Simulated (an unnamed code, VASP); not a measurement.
**FeO: VASP beside the unnamed code**

The input INCAR:

```
PREC = Accurate ; ENCUT = 600
EDIFF = 1E-6 ; ISMEAR = 0
SIGMA = 0.05 ; LREAL = False
LASPH = True ; NELM = 200
ALGO = Normal ; ISIF = 2
LWAVE = False ; LCHARG = True
MAGMOM = 0 0.57 3.86 0 0.1 0.66 ; LORBIT = 11
LSORBIT = True ; GGA_COMPAT = False
LORBMOM = True ; LMAXMIX = 4
LDAU = True ; LDAUTYPE = 2
LDAUL = 2 -1 ; LDAUU = 6 0
LDAUJ = 0 0 ; LDAUPRINT = 1
GGA = PS ; LVHAR = True
NBANDS = 26
```

Contents of KPOINTS:

```
Automatic mesh
0
Gamma
  8 8 8
```

The input POSCAR:

```
FeO
1.0
    1.5176821100      0.8762341800      2.5157945800
   -1.5176821100      0.8762341800      2.5157945800
    0.0000000000     -1.7524683500      2.5157945800
Fe O
1 1
Direct
    0.0000000000      0.0000000000      0.0000000000
    0.5000000000      0.5000000000      0.5000000000
```

Input for the unnamed code:

```yaml
crystal:
  lattice:
    - [1.51768211, 0.87623418, 2.51579458]
    - [-1.51768211, 0.87623418, 2.51579458]
    - [0.0, -1.75246835, 2.51579458]
  atoms:
    - { symbol: Fe, position: [0.0, 0.0, 0.0], spin: 4.0, spin_axis: [0.0, 0.0, 1.0] }
    - { symbol: O, position: [0.5, 0.5, 0.5] }
basis:
  ecutwfc: 420
  ecutrho_ratio: 4
kpoints:
  mp_grid: { grid: [8, 8, 8] }
hamiltonian:
  xc: pbesol
  hubbard:
    sites:
      - { site: 0, l: d, u_eff: 6.0, starting_ns: [{ occupation_matrix: s0 }] }
    occupation_matrices:
      s0:
        spinor_matrix:
          - [[0.97, 0.0], [0.0, 0.0], [0.0, 0.0], [0.0, 0.0], [0.0, 0.0], [0.0, 0.0], [0.0, 0.0], [0.0, 0.0], [0.0, 0.0], [0.0, 0.0]]
          - [[0.0, 0.0], [0.97, 0.0], [0.0, 0.0], [0.0, 0.0], [0.0, 0.0], [0.0, 0.0], [0.0, 0.0], [0.0, 0.0], [0.0, 0.0], [0.0, 0.0]]
          - [[0.0, 0.0], [0.0, 0.0], [0.97, 0.0], [0.0, 0.0], [0.0, 0.0], [0.0, 0.0], [0.0, 0.0], [0.0, 0.0], [0.0, 0.0], [0.0, 0.0]]
          - [[0.0, 0.0], [0.0, 0.0], [0.0, 0.0], [0.97, 0.0], [0.0, 0.0], [0.0, 0.0], [0.0, 0.0], [0.0, 0.0], [0.0, 0.0], [0.0, 0.0]]
          - [[0.0, 0.0], [0.0, 0.0], [0.0, 0.0], [0.0, 0.0], [0.97, 0.0], [0.0, 0.0], [0.0, 0.0], [0.0, 0.0], [0.0, 0.0], [0.0, 0.0]]
          - [[0.0, 0.0], [0.0, 0.0], [0.0, 0.0], [0.0, 0.0], [0.0, 0.0], [0.02, 0.0], [0.0, 0.0], [0.0, 0.0], [0.0, 0.0], [0.0, 0.0]]
          - [[0.0, 0.0], [0.0, 0.0], [0.0, 0.0], [0.0, 0.0], [0.0, 0.0], [0.0, 0.0], [0.02, 0.0], [0.0, 0.0], [0.0, 0.0], [0.0, 0.0]]
          - [[0.0, 0.0], [0.0, 0.0], [0.0, 0.0], [0.0, 0.0], [0.0, 0.0], [0.0, 0.0], [0.0, 0.0], [0.97, 0.0], [0.0, 0.0], [0.0, 0.0]]
          - [[0.0, 0.0], [0.0, 0.0], [0.0, 0.0], [0.0, 0.0], [0.0, 0.0], [0.0, 0.0], [0.0, 0.0], [0.0, 0.0], [0.02, 0.0], [0.0, 0.0]]
          - [[0.0, 0.0], [0.0, 0.0], [0.0, 0.0], [0.0, 0.0], [0.0, 0.0], [0.0, 0.0], [0.0, 0.0], [0.0, 0.0], [0.0, 0.0], [0.02, 0.0]]
    ns_hold: { iters: 12 }
scf:
  occupations: { method: gaussian, width: 0.05 }
  lower_state_search: "off"
  max_iter: 150
output:
  forces: true
  stress: true
  eigenvalues: true
  populations: true
  hubbard: { sites: [{ site: 0, l: d }] }
  write_density: true
  write_potential: true
  elf: true
  volumetric_format: npy
magnetization:
  noncollinear: true
  spin_orbit: true
```

Alike in both runs: task single point; functional PBEsol; k mesh 8 × 8 × 8; occupations gaussian, width 0.05 eV; non-collinear spin, spin-orbit coupling; Hubbard terms Fe d U = 6.0 eV.

|  | VASP | unnamed code |
| --- | --- | --- |
| version | VASP 6.6.1 | unnamed code |
| potentials or method | VASP PAW PBE potentials, release 64 (Fe, O) | plane waves, PAW |
| plane-wave cutoff (eV) | 600 | 420 |
| valence electrons in the cell | 14 | 22 |

The unnamed code gave:

| Quantity | Value |
| --- | --- |
| pressure (GPa) | 6.5 |
| traceless stress, the component that is largest in VASP (GPa) | 0.48 |
| net moment per atom (μB) | 2.00 |

Question: Which values does VASP return?

Answer: Pressure (GPa): -0.8; traceless stress, the component that is largest in VASP (GPa): -0.99; net moment per atom (μB): 2.00.

VASP's potentials were made for PBE, not for PBEsol. The programs project onto different local orbitals, so the same U acts differently, and such runs can settle in different states. VASP's potentials hold 14 valence electrons a cell and the unnamed code's 22, so a difference there can come from the potentials and not from the codes. The unnamed code's warnings: specified occupation not kept, stress scf threshold loose, symmetry narrowed by occupation matrices.

Run times:

- unnamed code: 181 s of wall time on 2 threads of an Arm Neoverse V1, started by `dft run input.yaml --threads 2 --pin off --max-ram 3072MiB --backend cpu --events-out ev --progress --plain --runs-dir out`.

Each run was timed once on a host shared with other jobs, which can slow it. A run may also have computed things that aren't shown. The unnamed code was a development build. These times show the scale of the cost.
